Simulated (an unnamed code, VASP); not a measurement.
**CaCu2S2: VASP beside the unnamed code**

```
Cu Ca S
1.0
     3.98724    0.00000    0.00000
    -1.99362    3.45305    0.00000
     0.00000    0.00000    6.60120
Cu Ca S
2 1 2
Cartesian
  -0.0002 2.3021 2.4853
  1.9938 1.1509 4.1159
  0.0000 0.0000 0.0000
  -0.0002 2.3021 4.9265
  1.9938 1.1509 1.6747
```

Alike in both runs: task single point; functional PBE; k mesh 5 × 5 × 3; occupations tetrahedron; no spin polarisation.

|  | VASP | unnamed code |
| --- | --- | --- |
| version | VASP 6.6.1 | unnamed code |
| potentials or method | VASP PAW PBE potentials, release 64 (Cu, Ca_sv, S) | PAW plane waves |
| plane-wave cutoff (eV) | 520 | 420 |
| valence electrons in the cell | 44 | 60 |

|  | VASP | unnamed code | unnamed code less VASP |
| --- | --- | --- | --- |
| gap on the k mesh at the Fermi level (eV) | 0.96 | 0.94 | -0.022 |
| pressure (GPa) | -3.0 | -3.2 | -0.18 |
| rms of the force components (eV/Å) | 0.111 | 0.111 | -0.0001 |

Atom by atom the forces differ by 0.001 eV/Å (rms over components). With one functional, cell and mesh, what is left measures potentials, basis and numerics. VASP's potentials hold 44 valence electrons a cell and the unnamed code's 60, so a difference there can come from the potentials and not from the codes. The unnamed code's warnings: band table not solved further, structure snapped to symmetry, tetrahedron derivatives may miss energy slope.

Run times:

|  | VASP | unnamed code |
| --- | --- | --- |
| wall time | not given | 3.1 s |
| run on | 1 core | 1 thread |
| processor | Intel Xeon 8259CL | Arm Neoverse V1 |
| launch command | `mpirun -np 1 vasp_std > vasp.out` | `dft run input.yaml --threads 1 --pin off --max-ram 2560MiB --backend cpu --events-out ev --progress --plain --runs-dir out` |

Each run was timed once on a host shared with other jobs, which can slow it. A run may also have computed things that aren't shown. The unnamed code was a development build.
